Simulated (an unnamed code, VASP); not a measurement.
**Si: VASP beside the unnamed code**

```xyz
4
Lattice="4.0329 0.0000 0.0000 -2.0165 3.3187 0.0000 0.0000 0.0000 6.3412" Properties=species:S:1:pos:R:3 pbc="T T T"
Si    0.0000    2.1978    0.3903
Si    2.0165    1.1209    3.5609
Si    0.0000    2.1978    2.7803
Si    2.0165    1.1209    5.9509
```

Change from the starting cell: uniaxial_x strain +5.2%.

Alike in both runs: task single point; functional PBE; k mesh 12 × 12 × 4; occupations fermi-dirac, width 0.02 eV; no spin polarisation.

|  | VASP | unnamed code |
| --- | --- | --- |
| version | VASP 6.6.1 | unnamed code |
| potentials or method | VASP PAW PBE potentials, release 64 (Si) | plane waves, PAW |
| plane-wave cutoff (eV) | 520 | 420 |
| valence electrons in the cell | 16 | 16 |

```csv
,VASP,unnamed code,unnamed code less VASP
pressure (GPa),-3.1,-3.0,+0.07
"traceless stress, the component that is largest in VASP (GPa)",-4.37,-4.35,+0.015
rms of the force components (eV/Å),0.016,0.017,+0.0007
```

Atom by atom the forces differ by 0.001 eV/Å (rms over components).

Time and hardware:

- unnamed code: 2.9 s of wall time on 4 threads of an Arm Neoverse V1, started by `dft run input.yaml --threads 4 --pin off --max-ram 4608MiB --backend cpu --events-out ev --progress --plain --runs-dir out`.

Each run was timed once on a shared host, so it is rough. A time includes anything else that the run computed. The unnamed code was a development build.
